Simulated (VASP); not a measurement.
Here is a VASP 6.6.1 calculation.

File INCAR:

```
ALGO = Normal ; EDIFF = 1E-8
ENCUT = 520 ; GGA = PE
ISIF = 2 ; ISMEAR = -1
LASPH = True ; LCHARG = False
LEFG = True ; LREAL = False
LWAVE = False ; NBANDS = 60
NELM = 80 ; PREC = Accurate
SIGMA = 0.02
```

Contents of KPOINTS:

```
k-points
0
Gamma
  5 4 4
```

File POSCAR:

```
TiO2
1.0
    4.5150000000     -0.0677250000      0.0000000000
   -0.0824550000      5.4970000000      0.0000000000
    0.0000000000      0.0000000000      4.9390000000
Ti O
4 8
Direct
    0.0000000000      0.1745283019      0.2500000000
    0.5000000000      0.3254716981      0.7500000000
    0.0000000000      0.8254716981      0.7500000000
    0.5000000000      0.6745283019      0.2500000000
    0.2703969330      0.3819147933      0.4196939629
    0.2296030670      0.1180852067      0.9196939629
    0.7703969330      0.1180852067      0.5803060371
    0.7296030670      0.3819147933      0.0803060371
    0.7296030670      0.6180852067      0.5803060371
    0.7703969330      0.8819147933      0.0803060371
    0.2296030670      0.8819147933      0.4196939629
    0.2703969330      0.6180852067      0.9196939629
```

Potentials or basis: VASP PAW PBE potentials, release 64 (Ti_sv, O).

The run is started by

```console
$ cat potpaw_PBE.64/Ti_sv/POTCAR potpaw_PBE.64/O/POTCAR > POTCAR
$ mpirun -np 1 vasp_std > vasp.out
```

**Question.** What does it give for the band gap on the k mesh?

**Answer.** 2.60 eV (least direct gap 2.63 eV).

**Question.** Estimate the pressure.

**Answer.** 6.1 GPa.

**Question.** Estimate the largest force.

**Answer.** 0.438 eV/Å.

Electric field gradients, principal values (V/Å²):
```
atom   least   middle  greatest (by size)
1 Ti  -3.421  -25.697              29.118
2 Ti  -3.421  -25.697              29.118
3 Ti  -3.421  -25.697              29.118
4 Ti  -3.421  -25.697              29.118
 5 O   7.514   14.800             -22.315
 6 O   7.514   14.800             -22.315
 7 O   5.998   23.599             -29.598
 8 O   5.998   23.599             -29.598
 9 O   7.514   14.800             -22.315
10 O   7.514   14.800             -22.315
11 O   5.998   23.599             -29.598
12 O   5.998   23.599             -29.598
```

Caveat: the cell differs from its parent crystal (xy shear strain of -3 %); the cell stands under pressure; without QUAD_EFG the Cq values of the log hold for a quadrupole moment of 1 mb, not for the nuclei. A k mesh can miss the band edges.

Timing: the VASP run behind this (12 atoms in its input) needed 9.8 min of wall time on one MPI rank of AMD EPYC 7R43 (Zen 3). The host was shared, so the time is rough.
